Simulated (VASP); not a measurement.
A run of VASP 6.6.1 is set up as follows.

File INCAR:

```
SYSTEM = Ti
ALGO = Normal
EDIFF = 1E-6
ENCUT = 500
GGA = PS
GGA_COMPAT = .False.
ISIF = 2
ISMEAR = 0
LASPH = .True.
LCHARG = .False.
LREAL = .False.
LWAVE = .False.
NBANDS = 12
NELM = 120
PREC = Accurate
SIGMA = 0.15
```

File KPOINTS:

```
k-points
0
Gamma
  20 20 20
  0 0 0
```

Contents of POSCAR:

```
Ti
1.0
   -1.6410000000      1.6410000000      1.6820250000
    1.6410000000     -1.6410000000      1.6820250000
    1.6410000000      1.6410000000     -1.6820250000
Ti
1
Direct
    0.0000000000      0.0000000000      0.0000000000
```

Potentials or basis: VASP PAW PBE potentials, release 64 (Ti_sv).

Command:

```sh
$ cat potpaw_PBE.64/Ti_sv/POTCAR > POTCAR
$ mpirun -np 1 vasp_std > vasp.out
```

Estimate the pressure.

-8.9 GPa.

What does it give for the band gap on the k mesh?

Zero (bands 6 and 7 overlap by 1.53 eV).

Stress tensor (GPa, compression positive):
```
-9.14  0.00  0.00
 0.00 -9.14  0.00
 0.00  0.00 -8.54
```

Caveat: the cell differs from its parent crystal (strain +0.000 along x and y, +0.025 along z); the cell stands under tension; the PAW data sets were made with another functional, which shifts forces and pressure a little.

Time and hardware: the PBEsol single point behind this took 2.2 min of wall time on one MPI rank of Intel Xeon 8481C. The host was shared, so the time is rough.
